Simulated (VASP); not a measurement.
# Nb (Im-3m) in VASP: a series of runs

Runs on Nb. Level: PBEsol. Tasks: relaxation of cell and atoms, single point.

Everything below comes from runs of VASP 6.6.1. Logs are shortened: lines on timing, memory, paths and dates and some standing lists are left out, and cuts for length are marked.

**1. The cell of the first run**

It takes space group Im-3m (No. 229, cubic). Conventional cell: a = 3.270 Å, b = 3.270 Å, c = 3.270 Å, α = 90.00°, β = 90.00°, γ = 90.00°. Nb (site symmetry m-3m) has 14 Nb at 2.83 to 3.27 Å within 3.7 Å.

**2. Relaxation of cell and atoms, PBEsol**

INCAR

```
ALGO = Normal
EDIFF = 1E-7
EDIFFG = -0.002
ENCUT = 500
GGA = PS
GGA_COMPAT = F
IBRION = 2
ISIF = 3
ISMEAR = 0
LASPH = T
LCHARG = F
LREAL = F
LWAVE = F
NELM = 120
NELMIN = 4
NSW = 100
PREC = Accurate
SIGMA = 0.1
```

KPOINTS

```
k-points
0
Gamma
  18 18 18
```

POSCAR

```
Nb
1.0
   -1.6350000000      1.6350000000      1.6350000000
    1.6350000000     -1.6350000000      1.6350000000
    1.6350000000      1.6350000000     -1.6350000000
Nb
1
Direct
    0.0000000000      0.0000000000      0.0000000000
```

Potentials or basis: VASP PAW PBE potentials, release 64 (Nb_sv).

Launch:

```console
cat potpaw_PBE.64/Nb_sv/POTCAR > POTCAR
mpirun -np 1 vasp_std > vasp.out
```

OUTCAR:

```text
EDIFF = 1E-7
   EDIFFG = -0.002
   ENCUT = 500
   GGA = PS
   IBRION = 2
   ISIF = 3
   ISMEAR = 0
   LASPH = T
   LREAL = F
   NELM = 120
   NELMIN = 4
   NSW = 100
   PREC = Accurate

 ion  position               nearest neighbor table
   1  0.000  0.000  0.000-

  LATTYP: Found a body centered cubic cell.
 ALAT       =     3.2700000000

  Lattice vectors:

 A1 = (  -1.6350000000,   1.6350000000,   1.6350000000)
 A2 = (   1.6350000000,  -1.6350000000,   1.6350000000)
 A3 = (   1.6350000000,   1.6350000000,  -1.6350000000)

Analysis of symmetry for initial positions (statically):
=====================================================================
 Subroutine PRICEL returns:
 Original cell was already a primitive cell.

 Routine SETGRP: Setting up the symmetry group for a
 body centered cubic supercell.

 Subroutine GETGRP returns: Found 48 space group operations
 (whereof 48 operations were pure point group operations)
 out of a pool of 48 trial point group operations.

The static configuration has the point symmetry O_h .

Analysis of symmetry for dynamics (positions and initial velocities):
=====================================================================
 Subroutine PRICEL returns:
 Original cell was already a primitive cell.

 Routine SETGRP: Setting up the symmetry group for a
 body centered cubic supercell.

 Subroutine GETGRP returns: Found 48 space group operations
 (whereof 48 operations were pure point group operations)
 out of a pool of 48 trial point group operations.

The dynamic configuration has the point symmetry O_h .

 Subroutine INISYM returns: Found 48 space group operations
 (whereof 48 operations are pure point group operations),
 and found     1 'primitive' translations

----------------------------------------------------------------------------------------

                                     Primitive cell

  volume of cell :      17.4829

  direct lattice vectors                    reciprocal lattice vectors
    -1.635000000  1.635000000  1.635000000     0.000000000  0.305810398  0.305810398
     1.635000000 -1.635000000  1.635000000     0.305810398  0.000000000  0.305810398
     1.635000000  1.635000000 -1.635000000     0.305810398  0.305810398  0.000000000

  length of vectors
     2.831903070  2.831903070  2.831903070     0.432481212  0.432481212  0.432481212

  position of ions in fractional coordinates (direct lattice)
     0.000000000  0.000000000  0.000000000

  ion indices of the primitive-cell ions
   primitive index   ion index
                 1           1

----------------------------------------------------------------------------------------

 KPOINTS: k-points

Automatic generation of k-mesh.
 Grid dimensions read from file:
 generate k-points for:   18   18   18

 Generating k-lattice:

  Cartesian coordinates                     Fractional coordinates (reciprocal lattice)
     0.000000000  0.016989467  0.016989467     0.055555556  0.000000000  0.000000000
     0.016989467  0.000000000  0.016989467     0.000000000  0.055555556  0.000000000
     0.016989467  0.016989467  0.000000000     0.000000000  0.000000000  0.055555556

  Length of vectors
     0.024026734  0.024026734  0.024026734

  Shift w.r.t. Gamma in fractional coordinates (k-lattice)
     0.000000000  0.000000000  0.000000000

 Subroutine IBZKPT returns following result:
 ===========================================

 Found    195 irreducible k-points:

 Following reciprocal coordinates:
            Coordinates               Weight
  0.000000  0.000000  0.000000      1.000000
  0.055556  0.000000  0.000000     12.000000
  0.111111  0.000000  0.000000     12.000000
  0.166667  0.000000  0.000000     12.000000
  0.222222  0.000000  0.000000     12.000000
  0.277778  0.000000  0.000000     12.000000
[... 16 lines left out ...]
  0.333333  0.111111 -0.000000     48.000000
  0.388889  0.111111  0.000000     48.000000
 [... further k-points ...]
   k-points           NKPTS =    195   k-points in BZ     NKDIM =    195   number of bands    NBANDS=     10
   number of dos      NEDOS =    301   number of ions     NIONS =      1
   total plane-waves  NPLWV =  13824
   dimension x,y,z NGX =    24 NGY =   24 NGZ =   24
   dimension x,y,z NGXF=    48 NGYF=   48 NGZF=   48
   ions per type =               1
   NGX,Y,Z   is equivalent  to a cutoff of  14.09, 14.09, 14.09 a.u.
   NGXF,Y,Z  is equivalent  to a cutoff of  28.18, 28.18, 28.18 a.u.
 SYSTEM =  unknown system
   PREC   = accura    normal or accurate (medium, high low for compatibility)
   ISTART =      0    job   : 0-new  1-cont  2-samecut
   ICHARG =      2    charge: 1-file 2-atom 10-const
   ISPIN  =      1    spin polarized calculation?
   LNONCOLLINEAR =      F non collinear calculations
   LSORBIT =      F    spin-orbit coupling
   LASPH  =      T    aspherical Exc in radial PAW
   ENCUT  =  500.0 eV  36.75 Ry    6.06 a.u.   5.16  5.16  5.16*2*pi/ulx,y,z
   NELM   =    120;   NELMIN=  4; NELMDL= -5     # of ELM steps
   EDIFF  = 0.1E-06   stopping-criterion for ELM
   LREAL  =      F    real-space projection
   EDIFFG = -.2E-02   stopping-criterion for IOM
   NSW    =    100    number of steps for IOM
   IBRION =      2    ionic relax: 0-MD 1-quasi-New 2-CG
   NFREE  =      1    steps in history (QN), initial steepest desc. (CG)
   ISIF   =      3    stress and relaxation
   ISYM   =      2    0-nonsym 1-usesym 2-fastsym
   POTIM  = 0.5000    time-step for ionic-motion
   TEBEG  =    0.0;   TEEND  =   0.0 temperature during run
   PSTRESS=    0.0 pullay stress
   NELECT =      13.0000    total number of electrons
   NUPDOWN=      -1.0000    fix difference up-down
   EMIN   =  10.00;   EMAX   =-10.00  energy-range for DOS
   EFERMI =   0.00;   METHOD = LEGACY
   ISMEAR =     0;   SIGMA  =   0.10  broadening in eV -4-tet -1-fermi 0-gaus
   EFERMI_NEDOS =   21; number of points for ismear=-14 and -15
   IALGO  =     38    algorithm
   IMIX   =      4    mixing-type and parameters
     AMIX     =   0.40;   BMIX     =  1.00
     AMIX_MAG =   1.60;   BMIX_MAG =  1.00
  volume/ion in A,a.u.               =      17.48       117.98
  Fermi-wavevector in a.u.,A,eV,Ry     =   1.483149  2.802746 29.929167  2.199732
  Thomas-Fermi vector in A             =   2.596847
   LORBIT       =      0    0 simple, 1 ext, 2 COOP (PROOUT), +10 PAW based schemes
   GGA     = PS    functional components
   LHFCALC =     F    Hartree Fock is set to
   AEXX    =    0.0000 exact exchange contribution
   IVDW    =     0    specifies the selected vdW correction
   LEPSILON=     F    determine dielectric tensor
   LRPA    =     F    only Hartree local field effects (RPA)
 conjugate gradient relaxation of ions
 non-spin polarized calculation
 Gauss-broadening in eV      SIGMA  =   0.10
  energy-cutoff  :      500.00
  volume of cell :       17.48
 maximum number of plane-waves:       466
 NGX is ok and might be reduce to    24

--------------------------------------- Ionic step        1  -------------------------------------------

 number of electron      13.0000001 magnetization

 Free energy of the ion-electron system (eV)
  ---------------------------------------------------
  ext. energy  EPLUGINS =         0.00000000
  ---------------------------------------------------
  free energy    TOTEN  =       -10.95522599 eV

  energy without entropy =      -10.94739144  energy(sigma->0) =      -10.95130872

------------------------ aborting loop because EDIFF is reached ----------------------------------------

  FORCE on cell =-STRESS in cart. coord.  units (eV):
  Direction    XX          YY          ZZ          XY          YZ          ZX
  --------------------------------------------------------------------------------------
  -------------------------------------------------------------------------------------
  Total        0.0036677      0.0036677      0.0036677      0.0000000      0.0000000      0.0000000
  in kB        0.3361218      0.3361218      0.3361218      0.0000000      0.0000000      0.0000000
  external PRESSURE =       0.3361218 kB  Pullay stress =       0.0000000 kB
[... 55 lines left out ...]
  energy  without entropy=      -10.9473836961  energy(sigma->0) =      -10.95130485

--------------------------------------- Ionic step        3  -------------------------------------------

 number of electron      13.0000001 magnetization

 Free energy of the ion-electron system (eV)
  ---------------------------------------------------
  ext. energy  EPLUGINS =         0.00000000
  ---------------------------------------------------
  free energy    TOTEN  =       -10.95522663 eV

  energy without entropy =      -10.94738877  energy(sigma->0) =      -10.95130770

 E-fermi :  11.4461     XC(G=0): -12.7837

 val. band max:       11.4388677296   @ k =  -0.2222   0.3333   0.1111
 cond. band min:      11.4464907107   @ k =   0.2778   0.1111   0.0556
 fundamental gap:      0.0076229811
 Fermi energy:        11.4460965246

 k-point     1 :       0.0000    0.0000    0.0000
  band No.  band energies     occupation
      1     -42.7737      2.00000
      2     -18.0221      2.00000
      3     -18.0221      2.00000
      4     -18.0221      2.00000
      5       5.4366      2.00000
      6      11.8170      0.00000
      7      11.8170      0.00000
      8      11.8170      0.00000
      9      14.8268      0.00000
     10      14.8268      0.00000
[... 287 lines left out ...]
 k-point    24 :       0.3889    0.1111    0.0000
  band No.  band energies     occupation
      1     -42.4948      2.00000
      2     -19.4295      2.00000
      3     -18.5366      2.00000
      4     -18.1024      2.00000
      5       8.0026      2.00000
      6       9.8495      2.00000
      7      12.6591      0.00000
      8      14.7251      0.00000
      9      15.8636      0.00000
     10      18.4775      0.00000

 [... further k-points ...]

------------------------ aborting loop because EDIFF is reached ----------------------------------------

  FORCE on cell =-STRESS in cart. coord.  units (eV):
  Direction    XX          YY          ZZ          XY          YZ          ZX
  --------------------------------------------------------------------------------------
  -------------------------------------------------------------------------------------
  Total        0.0010772      0.0010772      0.0010772     -0.0000000      0.0000000     -0.0000000
  in kB        0.0986968      0.0986968      0.0986968     -0.0000000      0.0000000     -0.0000000
  external PRESSURE =       0.0986968 kB  Pullay stress =       0.0000000 kB
[... 16 lines left out ...]
  FREE ENERGIE OF THE ION-ELECTRON SYSTEM (eV)
  ---------------------------------------------------
  free  energy   TOTEN  =       -10.9552266253 eV

  energy  without entropy=      -10.9473887749  energy(sigma->0) =      -10.95130770

 reached required accuracy - stopping structural energy minimisation
```

It took 72 s on 1 thread of Intel Xeon 8481C, shared host; peak memory 0.16 GiB.

Results:

```
Free energy                           : -10.9552 eV
Relaxed volume                        : 17.49 Å³/atom
Relaxed cell                          : a = 2.832 Å, b = 2.832 Å, c = 2.832 Å, α = 109.47°, β = 109.47°, γ = 109.47°
Space group after relaxing (to 0.1 Å) : Im-3m (No. 229)
Energy gained by relaxing             : 0.0 meV/atom
Ionic steps                           : 3
Pressure after relaxing               : 0.0 GPa
Band gap on the k mesh                : zero (an odd number of electrons rules out a gap without spin polarisation)
```

Final structure:
```
Nb
1.0
    -1.63512    1.63512    1.63512
     1.63512   -1.63512    1.63512
     1.63512    1.63512   -1.63512
Nb
1
Direct
  0.00000 0.00000 0.00000
```

Caveat: the PAW data sets were made with another functional, which shifts forces and pressure a little.

[end of part 1 of 2]
